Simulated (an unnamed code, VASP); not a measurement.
## Two plane-wave programs on Re

```xyz
2
Lattice="2.7748 0.0000 -0.1017 -1.3874 2.4031 -0.0372 -0.1643 -0.1643 4.4842" Properties=species:S:1:pos:R:3 pbc="T T T"
Re   -0.0411    1.5610    1.0623
Re    1.2642    0.6778    3.2830
```

Change from the starting cell: engineering shear strain xz -0.0733, engineering shear strain yz -0.0733.

Alike in both runs: task single point; functional PBE; k mesh 18 × 18 × 10; occupations gaussian, width 0.15 eV; no spin polarisation.

|  | VASP | unnamed code |
| --- | --- | --- |
| version | VASP 6.6.1 | unnamed code |
| potentials or method | VASP PAW PBE potentials, release 64 (Re) | scalar-relativistic, plane waves, PAW |
| plane-wave cutoff (eV) | 520 | 420 |
| valence electrons in the cell | 14 | 30 |

The unnamed code gave:

```
gap on the k mesh at the Fermi level (eV)                     : none
pressure (GPa)                                                : 2.9
traceless stress, the component that is largest in VASP (GPa) : 11.43
rms of the force components (eV/Å)                            : 0.057
```

Which values does VASP return?

gap on the k mesh at the Fermi level (eV): none; pressure (GPa): 2.4; traceless stress, the component that is largest in VASP (GPa): 11.28; rms of the force components (eV/Å): 0.051.

Atom by atom the forces differ by 0.006 eV/Å (rms over components). A gap of «none» marks a metal or a gap that the smearing closes. VASP's potentials hold 14 valence electrons a cell and the unnamed code's 30, so a difference there can come from the potentials and not from the codes.

Spin-orbit coupling is off throughout.

Cost of the runs:

|  | VASP | unnamed code |
| --- | --- | --- |
| wall time | not given | 108 s |
| run on | 1 core | 1 thread |
| processor | Intel Xeon 6975P-C (Granite Rapids) | Arm Neoverse N1 |
| launch command | `mpirun -np 1 vasp_std > vasp.out` | `dft run input.yaml --threads 1 --pin off --max-ram 2048MiB --backend cpu --events-out ev --progress --plain --runs-dir out` |

Each run was timed once on a host shared with other jobs, which can slow it. A run may also have computed things that aren't shown. The unnamed code was a development build. These times show the scale of the cost.
